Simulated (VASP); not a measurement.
# Cs2MnWF6 (Fm-3m) in VASP: single point with PBE

Aim: the single point of Cs2MnWF6 with PBE.

Everything below comes from runs of VASP 6.6.1. Logs are shortened: lines on timing, memory, paths and dates and some standing lists are left out, and cuts for length are marked.

## (1) The cell of the first run

It takes space group Fm-3m (No. 225, cubic). The conventional cell has a = 8.877 Å, b = 8.877 Å, c = 8.877 Å, α = 90.00°, β = 90.00°, γ = 90.00°. Within 2.5 Å of Mn (site symmetry m-3m) lie 6 F at 1.89 Å. Within 3.4 Å of W (site symmetry m-3m) lie 6 F at 2.55 Å. Cs (site symmetry -43m) has 12 F at 3.16 Å and 4 Mn at 3.84 Å and 4 W at 3.84 Å within 4.2 Å. Within 2.7 Å of F (site symmetry 4mm) lie 1 Mn at 1.89 Å and 1 W at 2.55 Å and 4 F at 2.67 Å.

## (2) Single point, PBE

INCAR reads:

```
SYSTEM = Cs2MnWF6
ALGO = Normal ; EDIFF = 1E-6
ENCUT = 520 ; GGA = PE
ISIF = 2 ; ISMEAR = 1
LASPH = .True. ; LCHARG = .True.
LELF = .True. ; LREAL = .False.
LVHAR = .True. ; LWAVE = .False.
NBANDS = 54 ; NELM = 80
PREC = Accurate ; SIGMA = 0.0868
```

KPOINTS reads:

```
k-points
0
Gamma
  7 7 7
  0 0 0
```

POSCAR reads:

```
Cs2MnWF6
1.0
    0.0000000000      4.4386950000      4.4386950000
    4.4386950000      0.0000000000      4.4386950000
    4.4386950000      4.4386950000      0.0000000000
Mn W Cs F
1 1 2 6
Direct
    0.0000000000      0.0000000000      0.0000000000
    0.5000000000      0.5000000000      0.5000000000
    0.2500000000      0.2500000000      0.2500000000
    0.7500000000      0.7500000000      0.7500000000
    0.2130000000      0.2130000000      0.7870000000
    0.7870000000      0.7870000000      0.2130000000
    0.7870000000      0.2130000000      0.2130000000
    0.2130000000      0.7870000000      0.7870000000
    0.2130000000      0.7870000000      0.2130000000
    0.7870000000      0.2130000000      0.7870000000
```

Potentials or basis: VASP PAW PBE potentials, release 64 (Mn_pv, W_sv, Cs_sv, F).

On the command line:

```
$ cat potpaw_PBE.64/Mn_pv/POTCAR potpaw_PBE.64/W_sv/POTCAR potpaw_PBE.64/Cs_sv/POTCAR potpaw_PBE.64/F/POTCAR > POTCAR
$ mpirun -np 1 vasp_std > vasp.out
```

OUTCAR:

```text
SYSTEM = Cs2MnWF6
   EDIFF = 1E-6
   ENCUT = 520
   GGA = PE
   ISIF = 2
   ISMEAR = 1
   LASPH = .True.
   LREAL = .False.
   NELM = 80
   PREC = Accurate

 ion  position               nearest neighbor table
   1  0.000  0.000  0.000-   5 1.89   6 1.89   7 1.89   8 1.89   9 1.89  10 1.89
   2  0.500  0.500  0.500-   5 2.55   6 2.55   7 2.55   8 2.55   9 2.55  10 2.55
   3  0.250  0.250  0.250-
   4  0.750  0.750  0.750-
   5  0.213  0.213  0.787-   1 1.89   2 2.55
   6  0.787  0.787  0.213-   1 1.89   2 2.55
   7  0.787  0.213  0.213-   1 1.89   2 2.55
   8  0.213  0.787  0.787-   1 1.89   2 2.55
   9  0.213  0.787  0.213-   1 1.89   2 2.55
  10  0.787  0.213  0.787-   1 1.89   2 2.55

  LATTYP: Found a face centered cubic cell.
 ALAT       =     8.8773900000

  Lattice vectors:

 A1 = (   0.0000000000,   4.4386950000,   4.4386950000)
 A2 = (   4.4386950000,   0.0000000000,   4.4386950000)
 A3 = (   4.4386950000,   4.4386950000,   0.0000000000)

Analysis of symmetry for initial positions (statically):
=====================================================================
 Subroutine PRICEL returns:
 Original cell was already a primitive cell.

 Routine SETGRP: Setting up the symmetry group for a
 face centered cubic supercell.

 Subroutine GETGRP returns: Found 48 space group operations
 (whereof 48 operations were pure point group operations)
 out of a pool of 48 trial point group operations.

The static configuration has the point symmetry O_h .

Analysis of symmetry for dynamics (positions and initial velocities):
=====================================================================
 Subroutine PRICEL returns:
 Original cell was already a primitive cell.

 Routine SETGRP: Setting up the symmetry group for a
 face centered cubic supercell.

 Subroutine GETGRP returns: Found 48 space group operations
 (whereof 48 operations were pure point group operations)
 out of a pool of 48 trial point group operations.

The dynamic configuration has the point symmetry O_h .

 Subroutine INISYM returns: Found 48 space group operations
 (whereof 48 operations are pure point group operations),
 and found     1 'primitive' translations

----------------------------------------------------------------------------------------

                                     Primitive cell

  volume of cell :     174.9025

  direct lattice vectors                    reciprocal lattice vectors
     0.000000000  4.438695000  4.438695000    -0.112645721  0.112645721  0.112645721
     4.438695000  0.000000000  4.438695000     0.112645721 -0.112645721  0.112645721
     4.438695000  4.438695000  0.000000000     0.112645721  0.112645721 -0.112645721

  length of vectors
     6.277262668  6.277262668  6.277262668     0.195108113  0.195108113  0.195108113

  position of ions in fractional coordinates (direct lattice)
     0.000000000  0.000000000  0.000000000
     0.500000000  0.500000000  0.500000000
     0.250000000  0.250000000  0.250000000
     0.750000000  0.750000000  0.750000000
     0.213000000  0.213000000  0.787000000
     0.787000000  0.787000000  0.213000000
     0.787000000  0.213000000  0.213000000
     0.213000000  0.787000000  0.787000000
     0.213000000  0.787000000  0.213000000
     0.787000000  0.213000000  0.787000000

  ion indices of the primitive-cell ions
   primitive index   ion index
                 1           1
                 2           2
                 3           3
                 4           4
                 5           5
                 6           6
                 7           7
                 8           8
                 9           9
                10          10

----------------------------------------------------------------------------------------

 KPOINTS: k-points

Automatic generation of k-mesh.
 Grid dimensions read from file:
 generate k-points for:    7    7    7

 Generating k-lattice:

  Cartesian coordinates                     Fractional coordinates (reciprocal lattice)
    -0.016092246  0.016092246  0.016092246     0.142857143  0.000000000  0.000000000
     0.016092246 -0.016092246  0.016092246     0.000000000  0.142857143  0.000000000
     0.016092246  0.016092246 -0.016092246     0.000000000  0.000000000  0.142857143

  Length of vectors
     0.027872588  0.027872588  0.027872588

  Shift w.r.t. Gamma in fractional coordinates (k-lattice)
     0.000000000  0.000000000  0.000000000

 Subroutine IBZKPT returns following result:
 ===========================================

 Found     20 irreducible k-points:

 Following reciprocal coordinates:
            Coordinates               Weight
  0.000000  0.000000  0.000000      1.000000
  0.142857  0.000000  0.000000      8.000000
  0.285714  0.000000  0.000000      8.000000
  0.428571  0.000000  0.000000      8.000000
  0.142857  0.142857  0.000000      6.000000
  0.285714  0.142857  0.000000     24.000000
[... 12 lines left out ...]
 -0.428571  0.428571  0.142857     24.000000
 -0.285714  0.428571  0.142857     24.000000
   k-points           NKPTS =     20   k-points in BZ     NKDIM =     20   number of bands    NBANDS=     54
   number of dos      NEDOS =    301   number of ions     NIONS =     10
   total plane-waves  NPLWV = 110592
   dimension x,y,z NGX =    48 NGY =   48 NGZ =   48
   dimension x,y,z NGXF=    96 NGYF=   96 NGZF=   96
   ions per type =               1   1   2   6
   NGX,Y,Z   is equivalent  to a cutoff of  12.71, 12.71, 12.71 a.u.
   NGXF,Y,Z  is equivalent  to a cutoff of  25.42, 25.42, 25.42 a.u.
 SYSTEM =  Cs2MnWF6
   PREC   = accura    normal or accurate (medium, high low for compatibility)
   ISTART =      0    job   : 0-new  1-cont  2-samecut
   ICHARG =      2    charge: 1-file 2-atom 10-const
   ISPIN  =      1    spin polarized calculation?
   LNONCOLLINEAR =      F non collinear calculations
   LSORBIT =      F    spin-orbit coupling
   LASPH  =      T    aspherical Exc in radial PAW
   ENCUT  =  520.0 eV  38.22 Ry    6.18 a.u.  11.67 11.67 11.67*2*pi/ulx,y,z
   NELM   =     80;   NELMIN=  2; NELMDL= -5     # of ELM steps
   EDIFF  = 0.1E-05   stopping-criterion for ELM
   LREAL  =      F    real-space projection
   EDIFFG = 0.1E-04   stopping-criterion for IOM
   NSW    =      0    number of steps for IOM
   IBRION =     -1    ionic relax: 0-MD 1-quasi-New 2-CG
   NFREE  =      0    steps in history (QN), initial steepest desc. (CG)
   ISIF   =      2    stress and relaxation
   ISYM   =      2    0-nonsym 1-usesym 2-fastsym
   POTIM  = 0.5000    time-step for ionic-motion
   TEBEG  =    0.0;   TEEND  =   0.0 temperature during run
   PSTRESS=    0.0 pullay stress
   NELECT =      87.0000    total number of electrons
   NUPDOWN=      -1.0000    fix difference up-down
   EMIN   =  10.00;   EMAX   =-10.00  energy-range for DOS
   EFERMI =   0.00;   METHOD = LEGACY
   ISMEAR =     1;   SIGMA  =   0.09  broadening in eV -4-tet -1-fermi 0-gaus
   EFERMI_NEDOS =   21; number of points for ismear=-14 and -15
   IALGO  =     38    algorithm
   IMIX   =      4    mixing-type and parameters
     AMIX     =   0.40;   BMIX     =  1.00
     AMIX_MAG =   1.60;   BMIX_MAG =  1.00
  volume/ion in A,a.u.               =      17.49       118.03
  Fermi-wavevector in a.u.,A,eV,Ry     =   1.297127  2.451215 22.892337  1.682539
  Thomas-Fermi vector in A             =   2.428540
   LORBIT       =      0    0 simple, 1 ext, 2 COOP (PROOUT), +10 PAW based schemes
   GGA     = PE    functional components
   LHFCALC =     F    Hartree Fock is set to
   AEXX    =    0.0000 exact exchange contribution
   IVDW    =     0    specifies the selected vdW correction
   LEPSILON=     F    determine dielectric tensor
   LRPA    =     F    only Hartree local field effects (RPA)
 non-spin polarized calculation
 Methfessel and Paxton  Order N= 1 SIGMA  =   0.09
  energy-cutoff  :      520.00
  volume of cell :      174.90
 maximum number of plane-waves:      4729
   NGX = 23   NGY = 23   NGZ = 23

 number of electron      86.9999972 magnetization

 Free energy of the ion-electron system (eV)
  ---------------------------------------------------
  ext. energy  EPLUGINS =         0.00000000
  ---------------------------------------------------
  free energy    TOTEN  =       -48.96571866 eV

  energy without entropy =      -48.97467416  energy(sigma->0) =      -48.96870383

 E-fermi :   3.7464     XC(G=0):  -9.6894

 val. band max:        3.7284389083   @ k =   0.0000   0.0000   0.0000
 cond. band min:       3.7778852147   @ k =  -0.2857   0.4286   0.1429
 fundamental gap:      0.0494463064
 Fermi energy:         3.7463908214

 k-point     1 :       0.0000    0.0000    0.0000
  band No.  band energies     occupation
      1     -70.7597      2.00000
      2     -44.7335      2.00000
      3     -44.7335      2.00000
      4     -44.7334      2.00000
      5     -34.9672      2.00000
      6     -34.9671      2.00000
[... 46 lines left out ...]
     53       7.4184      0.00000
     54       7.7458      0.00000

 k-point     2 :       0.1429    0.0000    0.0000
  band No.  band energies     occupation
      1     -70.7597      2.00000
      2     -44.7335      2.00000
      3     -44.7335      2.00000
      4     -44.7334      2.00000
      5     -34.9672      2.00000
      6     -34.9671      2.00000
[... 46 lines left out ...]
     53       7.5806      0.00000
     54       7.9229      0.00000
[... 967 lines left out ...]
     53       8.4864      0.00000
     54       8.7508      0.00000

 k-point    20 :      -0.2857    0.4286    0.1429
  band No.  band energies     occupation
      1     -70.7597      2.00000
      2     -44.7335      2.00000
      3     -44.7335      2.00000
      4     -44.7334      2.00000
      5     -34.9672      2.00000
      6     -34.9672      2.00000
[... 46 lines left out ...]
     53       8.6680      0.00000
     54       8.8167      0.00000

------------------------ aborting loop because EDIFF is reached ----------------------------------------

  FORCE on cell =-STRESS in cart. coord.  units (eV):
  Direction    XX          YY          ZZ          XY          YZ          ZX
  --------------------------------------------------------------------------------------
  -------------------------------------------------------------------------------------
  Total       -1.4425898     -1.4425898     -1.4425898     -0.0000000      0.0000000     -0.0000000
  in kB      -13.2147067    -13.2147067    -13.2147067     -0.0000000      0.0000000     -0.0000000
  external PRESSURE =     -13.2147067 kB  Pullay stress =       0.0000000 kB

 VOLUME and BASIS-vectors are now :
 -----------------------------------------------------------------------------
  energy-cutoff  :      520.00
  volume of cell :      174.90
      direct lattice vectors                 reciprocal lattice vectors
     0.000000000  4.438695000  4.438695000    -0.112645721  0.112645721  0.112645721
     4.438695000  0.000000000  4.438695000     0.112645721 -0.112645721  0.112645721
     4.438695000  4.438695000  0.000000000     0.112645721  0.112645721 -0.112645721

 POSITION                                       TOTAL-FORCE (eV/Angst)
 -----------------------------------------------------------------------------------
      0.00000      0.00000      0.00000         0.000000      0.000000      0.000000
      4.43870      4.43870      4.43870        -0.000000      0.000000      0.000000
      2.21935      2.21935      2.21935         0.000000      0.000000      0.000000
      6.65804      6.65804      6.65804        -0.000000      0.000000      0.000000
      4.43870      4.43870      1.89088         0.000000      0.000000      2.050966
      4.43870      4.43870      6.98651         0.000000      0.000000     -2.050966
      1.89088      4.43870      4.43870         2.050966      0.000000      0.000000
      6.98651      4.43870      4.43870        -2.050966      0.000000      0.000000
      4.43870      1.89088      4.43870         0.000000      2.050966      0.000000
      4.43870      6.98651      4.43870         0.000000     -2.050966      0.000000
 -----------------------------------------------------------------------------------
    total drift:                                0.000000      0.000000     -0.000000

  FREE ENERGIE OF THE ION-ELECTRON SYSTEM (eV)
  ---------------------------------------------------
  free  energy   TOTEN  =       -48.9657186624 eV

  energy  without entropy=      -48.9746741628  energy(sigma->0) =      -48.96870383
```

Run time: 4.2 min. Hardware: 1 thread of Intel Xeon Platinum 8375C at 2.90GHz (Ice Lake), shared host; peak memory 0.41 GiB.

What came out:

```
Free energy            : -48.9657 eV
Pressure               : -1.3 GPa
Largest force          : 2.051 eV/Å
Band gap on the k mesh : zero (an odd number of electrons rules out a gap without spin polarisation)
```

Forces in eV/Å, atoms in the order of the input:
```
Mn   0.000  0.000  0.000
W    0.000  0.000  0.000
Cs   0.000  0.000  0.000
Cs   0.000  0.000  0.000
F    0.000  0.000  2.051
F    0.000  0.000 -2.051
F    2.051  0.000  0.000
F   -2.051  0.000  0.000
F    0.000  2.051  0.000
F    0.000 -2.051  0.000
```

Levels at points of the mesh, in eV from the Fermi level:
```csv
k point,band 39,band 40,band 41,band 42,band 43,band 44,band 45,band 46,band 47,band 48
"(0.00, 0.00, 0.00)",-4.97,-0.60,-0.60,-0.60,-0.02,0.29,0.29,0.29,0.29,0.29
```

Caveat: spin-orbit coupling is left out, which moves the levels of the heavy elements; an odd number of electrons without spin polarisation forces a metal; a magnetic or distorted state may lie lower; the run has no spin polarisation; semilocal functionals often make such compounds metallic where correlation or magnetic order opens a gap, which also shifts bond lengths.
